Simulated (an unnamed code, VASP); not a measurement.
## One calculation of Ru, two programs

```
Ru
1.0
     2.68295    0.00000    0.00000
    -1.34148    2.32350    0.00000
     0.00000    0.00000   19.26610
Ru
9
Direct
  0.00000 0.00000 0.00014
  0.33333 0.66667 0.11097
  0.00000 0.00000 0.22153
  0.33333 0.66667 0.33096
  0.00000 0.00000 0.44232
  0.66667 0.33333 0.55556
  0.33333 0.66667 0.66879
  0.00000 0.00000 0.78015
  0.33333 0.66667 0.88958
```

Alike in both runs: functional PBEsol; k mesh 18 × 18 × 3; occupations gaussian, width 0.1 eV; no spin polarisation.

The unnamed code relaxed the structure, and its values are those at the end. VASP's run is a single point on that final structure, the one shown.

|  | VASP | unnamed code |
| --- | --- | --- |
| version | VASP 6.6.1 | unnamed code |
| potentials or method | VASP PAW PBE potentials, release 64 (Ru_pv) | scalar-relativistic, plane waves, PAW |
| plane-wave cutoff (eV) | 520 | 420 |
| valence electrons in the cell | 126 | 144 |

```tsv
	VASP	unnamed code	unnamed code less VASP
gap on the k mesh at the Fermi level (eV)	none	none	-
pressure (GPa)	0.0	0.0	+0.04
rms of the force components (eV/Å)	0.003	0.000	-0.0029
```

VASP's potentials were made for PBE, not for PBEsol. A gap of «none» marks a metal or a gap that the smearing closes. VASP's potentials hold 126 valence electrons a cell and the unnamed code's 144, so a difference there can come from the potentials and not from the codes.

How long it took:

- unnamed code: 276 s of wall time on 1 thread of an Intel Xeon Platinum 8488C (Sapphire Rapids), started by `dft run input.yaml --threads 1 --pin off --max-ram 2560MiB --backend cpu --events-out ev --progress --plain --runs-dir out`.

Each run was timed once on a shared host, so it is rough. The unnamed code's time covers its whole relaxation, of 6 steps. The unnamed code was a development build.
